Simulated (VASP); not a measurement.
**AlGa2P3: single point with PBE**

The system is AlGa2P3.

```
Al Ga P
1.0
     3.88478   -0.00054    0.00008
    -1.94286    3.36452    0.00004
     0.00043    0.00046   19.18278
Al Ga P
2 4 6
Cartesian
  1.9435 1.1215 15.9799
  -0.0010 2.2438 6.3885
  1.9424 1.1220 3.1997
  1.9428 1.1202 9.5918
  -0.0003 2.2438 0.0004
  -0.0006 2.2418 12.7911
  1.9414 1.1222 5.5948
  1.9417 1.1201 11.9846
  1.9425 1.1225 18.3723
  0.0001 2.2437 2.3932
  0.0004 2.2419 8.7808
  0.0011 2.2431 15.1863
```

```json
{"Program": "VASP 6.6.1", "Task": "single point", "Functional": "PBE", "Potentials or basis": "VASP PAW PBE potentials, release 64 (Al, Ga_d, P)", "Cutoff": "520 eV", "k mesh": "6 × 6 × 1", "Occupations": "gaussian, width 0.1 eV", "Spin": "no spin polarisation", "Dipole correction": "no", "Further INCAR settings": "ALGO = Normal; EDIFF = 1e-07; NBANDS = 56"}
```

```
Pressure               : -0.1 GPa
Largest force          : 0.010 eV/Å
Band gap on the k mesh : 1.41 eV (least direct gap 1.53 eV)
```

Forces on the atoms (eV/Å):
```
Al  -0.001  0.000 -0.010
Al   0.000 -0.001 -0.010
Ga   0.000  0.000 -0.005
Ga  -0.001  0.001  0.005
Ga   0.000 -0.001  0.006
Ga   0.001  0.001 -0.004
P    0.001 -0.001  0.002
P    0.001  0.001  0.008
P    0.000  0.000  0.000
P    0.000  0.000  0.008
P    0.000  0.001  0.000
P   -0.001  0.000  0.001
```

Levels at points of the mesh, in eV from the valence-band top:
```
           k point  band 40  band 41  band 42  band 43  band 44  band 45  band 46  band 47  band 48  band 49
(0.00, 0.00, 0.00)    -0.24    -0.23    -0.18     0.00     0.00     1.53     1.69     1.76     2.57     2.59
(0.50, 0.00, 0.00)    -1.69    -1.60    -1.57    -1.49    -1.07     1.41     1.61     1.91     1.96     2.06
(0.00, 0.50, 0.00)    -1.69    -1.60    -1.56    -1.49    -1.07     1.41     1.61     1.91     1.97     2.06
(0.50, 0.50, 0.00)    -1.69    -1.60    -1.56    -1.49    -1.07     1.42     1.61     1.91     1.97     2.06
```

It took 8.8 min on 1 thread of AMD EPYC 7R13 Processor (Zen 3), on a shared host, peak memory 0.45 GiB.

A k mesh can miss the band edges.
